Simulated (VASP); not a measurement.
SiSbSe: relaxation of cell and atoms with PBE

Crystal: SiSbSe.

```
Si Sb Se
1.0
     4.01938    0.00000    0.00000
     0.00000    4.01938    0.00000
     0.00000    0.00000    4.19741
Si Sb Se
1 1 1
Direct
  0.50000 0.50000 0.50000
  0.00000 0.00000 0.00000
  0.50000 0.50000 0.00000
```

The cell was generated, and may not be a known phase.

| Item | Value |
| --- | --- |
| Program | VASP 6.6.1 |
| Task | relaxation of cell and atoms |
| Functional | PBE |
| Potentials or basis | VASP PAW PBE potentials, release 64 (Si, Sb, Se) |
| Cutoff | 500 eV |
| k mesh | 5 × 5 × 5 |
| Occupations | gaussian, width 0.2 eV |
| Spin | no spin polarisation |
| Dipole correction | no |
| Further INCAR settings | ALGO = Normal; EDIFF = 1e-07; IBRION = 2; EDIFFG = -0.08; NSW = 36; ISIF = 3 |

```json
{
 "Relaxed volume": "28.98 Å³/atom",
 "Relaxed cell": "a = 4.058 Å, b = 4.058 Å, c = 5.279 Å, α = 90.00°, β = 90.00°, γ = 90.00°",
 "Space group after relaxing (to 0.1 Å)": "P4/mmm (No. 123)",
 "Energy gained by relaxing": "586.2 meV/atom",
 "Ionic steps": "7",
 "Pressure after relaxing": "-0.3 GPa",
 "Band gap on the k mesh": "zero (an odd number of electrons rules out a gap without spin polarisation)"
}
```

Stress tensor (GPa, compression positive):
```
-0.28  0.00  0.00
 0.00 -0.28  0.00
 0.00  0.00 -0.44
```

Step by step:
| step | energy change (eV) | largest force (eV/Å) | pressure (GPa) | volume (Å³) |
| --- | --- | --- | --- | --- |
| 1 | 0.0000 | 0.0000 | 20.43 | 67.81 |
| 2 | -1.5616 | 0.0000 | -4.29 | 98.97 |
| 3 | -1.6517 | 0.0000 | -0.41 | 89.11 |
| 4 | -1.6637 | 0.0000 | -1.89 | 92.14 |
| 5 | -1.6646 | 0.0000 | -1.66 | 91.61 |
| 6 | -1.7489 | 0.0000 | -0.84 | 88.28 |
| 7 | -1.7587 | 0.0000 | -0.33 | 86.93 |

Final structure:
```
CELL_PARAMETERS angstrom
4.05809 0.00000 0.00000
0.00000 4.05809 0.00000
0.00000 0.00000 5.27873
ATOMIC_POSITIONS crystal
Si 0.50000 0.50000 0.50000
Sb 0.00000 0.00000 0.00000
Se 0.50000 0.50000 0.00000
```

Levels at points of the mesh, in eV from the Fermi level:
| k point | band 3 | band 4 | band 5 | band 6 | band 7 | band 8 | band 9 | band 10 | band 11 |
| --- | --- | --- | --- | --- | --- | --- | --- | --- | --- |
| (0.00, 0.00, 0.00) | -6.62 | -5.84 | -4.40 | -4.40 | 0.53 | 1.87 | 1.87 | 2.69 | 3.76 |

It took 83 s on 1 thread of Intel Xeon 8481C, on a shared host, peak memory 0.18 GiB.

Caveat: the volume moved by over 15 % at a fixed basis, so the end points are rough; spin-orbit coupling is left out, which moves the levels of the heavy elements; an odd number of electrons without spin polarisation forces a metal; a magnetic or distorted state may lie lower.
